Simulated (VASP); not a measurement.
# TiTe (zincblende type) (F-43m) in VASP: notebook, part 2 of 2

VASP 6.6.1. The steps go on from the part before.

**3. Single point, PBEsol (29.30 Å³/atom)**

This run uses another cell than the first one, of 29.30 Å³/atom.

Input file INCAR:

```
ALGO = Normal ; EDIFF = 1E-6
ENCUT = 500 ; GGA = PS
GGA_COMPAT = F ; ISIF = 2
ISMEAR = -1 ; LASPH = T
LCHARG = F ; LREAL = F
LWAVE = F ; NBANDS = 16
NELM = 120 ; PREC = Accurate
SIGMA = 0.03
```

Input file KPOINTS:

```
k-points
0
Gamma
  10 10 10
```

Input file POSCAR:

```
TiTe
1.0
    0.0000000000      3.0828831537      3.0828831537
    3.0828831537      0.0000000000      3.0828831537
    3.0828831537      3.0828831537      0.0000000000
Ti Te
1 1
Direct
    0.0000000000      0.0000000000      0.0000000000
    0.2500000000      0.2500000000      0.2500000000
```

Potentials or basis: VASP PAW PBE potentials, release 64 (Ti_sv, Te).

Started as:

```
$ cat potpaw_PBE.64/Ti_sv/POTCAR potpaw_PBE.64/Te/POTCAR > POTCAR
$ mpirun -np 1 vasp_std > vasp.out
```

OUTCAR:

```text
EDIFF = 1E-6
   ENCUT = 500
   GGA = PS
   ISIF = 2
   ISMEAR = -1
   LASPH = T
   LREAL = F
   NELM = 120
   PREC = Accurate

 ion  position               nearest neighbor table
   1  0.000  0.000  0.000-   2 2.67   2 2.67   2 2.67   2 2.67
   2  0.250  0.250  0.250-   1 2.67   1 2.67   1 2.67   1 2.67

  LATTYP: Found a face centered cubic cell.
 ALAT       =     6.1657663074

  Lattice vectors:

 A1 = (   0.0000000000,   3.0828831537,   3.0828831537)
 A2 = (   3.0828831537,   0.0000000000,   3.0828831537)
 A3 = (   3.0828831537,   3.0828831537,   0.0000000000)

Analysis of symmetry for initial positions (statically):
=====================================================================
 Subroutine PRICEL returns:
 Original cell was already a primitive cell.

 Routine SETGRP: Setting up the symmetry group for a
 face centered cubic supercell.

 Subroutine GETGRP returns: Found 24 space group operations
 (whereof 24 operations were pure point group operations)
 out of a pool of 48 trial point group operations.

The static configuration has the point symmetry T_d .

Analysis of symmetry for dynamics (positions and initial velocities):
=====================================================================
 Subroutine PRICEL returns:
 Original cell was already a primitive cell.

 Routine SETGRP: Setting up the symmetry group for a
 face centered cubic supercell.

 Subroutine GETGRP returns: Found 24 space group operations
 (whereof 24 operations were pure point group operations)
 out of a pool of 48 trial point group operations.

The dynamic configuration has the point symmetry T_d .

 Subroutine INISYM returns: Found 24 space group operations
 (whereof 24 operations are pure point group operations),
 and found     1 'primitive' translations

----------------------------------------------------------------------------------------

                                     Primitive cell

  volume of cell :      58.6005

  direct lattice vectors                    reciprocal lattice vectors
     0.000000000  3.082883154  3.082883154    -0.162185842  0.162185842  0.162185842
     3.082883154  0.000000000  3.082883154     0.162185842 -0.162185842  0.162185842
     3.082883154  3.082883154  0.000000000     0.162185842  0.162185842 -0.162185842

  length of vectors
     4.359855167  4.359855167  4.359855167     0.280914119  0.280914119  0.280914119

  position of ions in fractional coordinates (direct lattice)
     0.000000000  0.000000000  0.000000000
     0.250000000  0.250000000  0.250000000

  ion indices of the primitive-cell ions
   primitive index   ion index
                 1           1
                 2           2

----------------------------------------------------------------------------------------

 KPOINTS: k-points

Automatic generation of k-mesh.
 Grid dimensions read from file:
 generate k-points for:   10   10   10

 Generating k-lattice:

  Cartesian coordinates                     Fractional coordinates (reciprocal lattice)
    -0.016218584  0.016218584  0.016218584     0.100000000  0.000000000  0.000000000
     0.016218584 -0.016218584  0.016218584     0.000000000  0.100000000  0.000000000
     0.016218584  0.016218584 -0.016218584     0.000000000  0.000000000  0.100000000

  Length of vectors
     0.028091412  0.028091412  0.028091412

  Shift w.r.t. Gamma in fractional coordinates (k-lattice)
     0.000000000  0.000000000  0.000000000

 Subroutine IBZKPT returns following result:
 ===========================================

 Found     47 irreducible k-points:

 Following reciprocal coordinates:
            Coordinates               Weight
  0.000000  0.000000  0.000000      1.000000
  0.100000  0.000000  0.000000      8.000000
  0.200000  0.000000  0.000000      8.000000
  0.300000  0.000000  0.000000      8.000000
  0.400000  0.000000  0.000000      8.000000
  0.500000  0.000000  0.000000      4.000000
[... 16 lines left out ...]
  0.300000  0.300000  0.000000      6.000000
  0.400000  0.300000  0.000000     24.000000
 [... further k-points ...]
   k-points           NKPTS =     47   k-points in BZ     NKDIM =     47   number of bands    NBANDS=     16
   number of dos      NEDOS =    301   number of ions     NIONS =      2
   total plane-waves  NPLWV =  32768
   dimension x,y,z NGX =    32 NGY =   32 NGZ =   32
   dimension x,y,z NGXF=    64 NGYF=   64 NGZF=   64
   ions per type =               1   1
   NGX,Y,Z   is equivalent  to a cutoff of  12.20, 12.20, 12.20 a.u.
   NGXF,Y,Z  is equivalent  to a cutoff of  24.40, 24.40, 24.40 a.u.
 SYSTEM =  unknown system
   PREC   = accura    normal or accurate (medium, high low for compatibility)
   ISTART =      0    job   : 0-new  1-cont  2-samecut
   ICHARG =      2    charge: 1-file 2-atom 10-const
   ISPIN  =      1    spin polarized calculation?
   LNONCOLLINEAR =      F non collinear calculations
   LSORBIT =      F    spin-orbit coupling
   LASPH  =      T    aspherical Exc in radial PAW
   ENCUT  =  500.0 eV  36.75 Ry    6.06 a.u.   7.95  7.95  7.95*2*pi/ulx,y,z
   NELM   =    120;   NELMIN=  2; NELMDL= -5     # of ELM steps
   EDIFF  = 0.1E-05   stopping-criterion for ELM
   LREAL  =      F    real-space projection
   EDIFFG = 0.1E-04   stopping-criterion for IOM
   NSW    =      0    number of steps for IOM
   IBRION =     -1    ionic relax: 0-MD 1-quasi-New 2-CG
   NFREE  =      0    steps in history (QN), initial steepest desc. (CG)
   ISIF   =      2    stress and relaxation
   ISYM   =      2    0-nonsym 1-usesym 2-fastsym
   POTIM  = 0.5000    time-step for ionic-motion
   TEBEG  =    0.0;   TEEND  =   0.0 temperature during run
   PSTRESS=    0.0 pullay stress
   NELECT =      18.0000    total number of electrons
   NUPDOWN=      -1.0000    fix difference up-down
   EMIN   =  10.00;   EMAX   =-10.00  energy-range for DOS
   EFERMI =   0.00;   METHOD = LEGACY
   ISMEAR =    -1;   SIGMA  =   0.03  broadening in eV -4-tet -1-fermi 0-gaus
   EFERMI_NEDOS =   21; number of points for ismear=-14 and -15
   IALGO  =     38    algorithm
   IMIX   =      4    mixing-type and parameters
     AMIX     =   0.40;   BMIX     =  1.00
     AMIX_MAG =   1.60;   BMIX_MAG =  1.00
  volume/ion in A,a.u.               =      29.30       197.73
  Fermi-wavevector in a.u.,A,eV,Ry     =   1.104584  2.087360 16.600536  1.220105
  Thomas-Fermi vector in A             =   2.241059
   LORBIT       =      0    0 simple, 1 ext, 2 COOP (PROOUT), +10 PAW based schemes
   GGA     = PS    functional components
   LHFCALC =     F    Hartree Fock is set to
   AEXX    =    0.0000 exact exchange contribution
   IVDW    =     0    specifies the selected vdW correction
   LEPSILON=     F    determine dielectric tensor
   LRPA    =     F    only Hartree local field effects (RPA)
 non-spin polarized calculation
  energy-cutoff  :      500.00
  volume of cell :       58.60
 maximum number of plane-waves:      1524
   NGX = 15   NGY = 15   NGZ = 15

 number of electron      17.9999993 magnetization

 Free energy of the ion-electron system (eV)
  ---------------------------------------------------
  ext. energy  EPLUGINS =         0.00000000
  ---------------------------------------------------
  free energy    TOTEN  =       -11.86872606 eV

  energy without entropy =      -11.85340701  energy(sigma->0) =      -11.86106654

 E-fermi :   5.9330     XC(G=0):  -9.3319

 val. band max:        5.9306155725   @ k =  -0.3000   0.4000   0.2000
 cond. band min:       5.9371765173   @ k =  -0.3000   0.3000   0.1000
 fundamental gap:      0.0065609448
 Fermi energy:         5.9330091755

 k-point     1 :       0.0000    0.0000    0.0000
  band No.  band energies     occupation
      1     -51.3921      2.00000
      2     -27.7880      2.00000
      3     -27.7880      2.00000
      4     -27.7880      2.00000
      5      -6.6480      2.00000
      6       2.6196      2.00000
[... 8 lines left out ...]
     15      11.1916      0.00000
     16      11.1916      0.00000
[... 419 lines left out ...]
 k-point    24 :       0.4000    0.3000    0.0000
  band No.  band energies     occupation
      1     -51.3912      2.00000
      2     -27.8016      2.00000
      3     -27.7929      2.00000
      4     -27.7925      2.00000
      5      -5.9304      2.00000
      6       1.1104      2.00000
[... 8 lines left out ...]
     15      10.9234      0.00000
     16      13.4217      0.00000

 [... further k-points ...]

------------------------ aborting loop because EDIFF is reached ----------------------------------------

  FORCE on cell =-STRESS in cart. coord.  units (eV):
  Direction    XX          YY          ZZ          XY          YZ          ZX
  --------------------------------------------------------------------------------------
  -------------------------------------------------------------------------------------
  Total       -0.0563143     -0.0563143     -0.0563143     -0.0000000     -0.0000000      0.0000000
  in kB       -1.5396726     -1.5396726     -1.5396726     -0.0000000     -0.0000000      0.0000000
  external PRESSURE =      -1.5396726 kB  Pullay stress =       0.0000000 kB

 VOLUME and BASIS-vectors are now :
 -----------------------------------------------------------------------------
  energy-cutoff  :      500.00
  volume of cell :       58.60
      direct lattice vectors                 reciprocal lattice vectors
     0.000000000  3.082883154  3.082883154    -0.162185842  0.162185842  0.162185842
     3.082883154  0.000000000  3.082883154     0.162185842 -0.162185842  0.162185842
     3.082883154  3.082883154  0.000000000     0.162185842  0.162185842 -0.162185842

 POSITION                                       TOTAL-FORCE (eV/Angst)
 -----------------------------------------------------------------------------------
      0.00000      0.00000      0.00000        -0.000000     -0.000000     -0.000000
      1.54144      1.54144      1.54144         0.000000      0.000000      0.000000
 -----------------------------------------------------------------------------------
    total drift:                                0.000000      0.000000      0.000000

  FREE ENERGIE OF THE ION-ELECTRON SYSTEM (eV)
  ---------------------------------------------------
  free  energy   TOTEN  =       -11.8687260617 eV

  energy  without entropy=      -11.8534070148  energy(sigma->0) =      -11.86106654
```

stdout:

```text
POSCAR found type information on POSCAR TiTe
 POSCAR found :  2 types and       2 ions
 scaLAPACK will be used
 -----------------------------------------------------------------------------
|                                                                             |
|                                                                             |
|     You enforced a specific xc type in the INCAR file but a different       |
|     I HOPE YOU KNOW WHAT YOU ARE DOING!                                     |
|                                                                             |
 -----------------------------------------------------------------------------

 LDA part: xc-table for (Slater+PW92), standard interpolation
 POSCAR, INCAR and KPOINTS ok, starting setup
 FFT: planning ... GRIDC
 FFT: planning ... GRID_SOFT
 FFT: planning ... GRID
 WAVECAR not read
 entering main loop
```

It took 32 s on 1 thread of Intel Xeon 8481C, shared host; peak memory 0.2 GiB.

Results:

```yaml
Free_energy: -11.8687 eV
Pressure: -0.2 GPa
Band_gap_on_the_k_mesh: zero (bands 9 and 10 overlap by 0.22 eV)
```

Caveat: the PAW data sets were made with another functional, which shifts forces and pressure a little; spin-orbit coupling is left out, which moves the levels of the heavy elements.
